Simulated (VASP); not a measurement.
WS2:

```
W S
1.0
     1.53128    0.88409    5.93454
    -1.53128    0.88409    5.93454
     0.00000   -1.76817    5.93454
W S
1 2
Direct
  0.00442 0.00442 0.00442
  0.24770 0.24770 0.24770
  0.41900 0.41900 0.41900
```

Program: VASP 6.6.1. Alike in all runs: task single point; level PBE; potentials or basis VASP PAW PBE potentials, release 64 (W_sv, S); no spin polarisation; cell as given; cutoff (eV) 500; smearing gaussian 0.01 eV.

Question: Order these runs on this cell by their band gap on the k mesh, lowest first.
A. k mesh 3 × 3 × 3
B. k mesh 2 × 2 × 2
C. k mesh 1 × 1 × 1, shifted

Answer: A (1.40 eV), C (1.65 eV), B (1.97 eV).

Caveats: all runs use coarse meshes; spin-orbit coupling is left out, which moves the levels of the heavy elements; forces of over 1 eV/Å act on the atoms, so gaps and moduli don't describe the material at rest.

A k mesh can miss the band edges, odd and even meshes differently.

Timing: 3 timed runs behind this (PBE single point; inputs of 3 atoms) needed 7.4 to 27 s of wall time each, on one MPI rank of AMD EPYC 7R43 (Zen 3) or Intel Xeon 6975P-C (Granite Rapids). Launch command: `mpirun -np 1 vasp_std > vasp.out`. The hosts were shared with other jobs, which can slow a run.
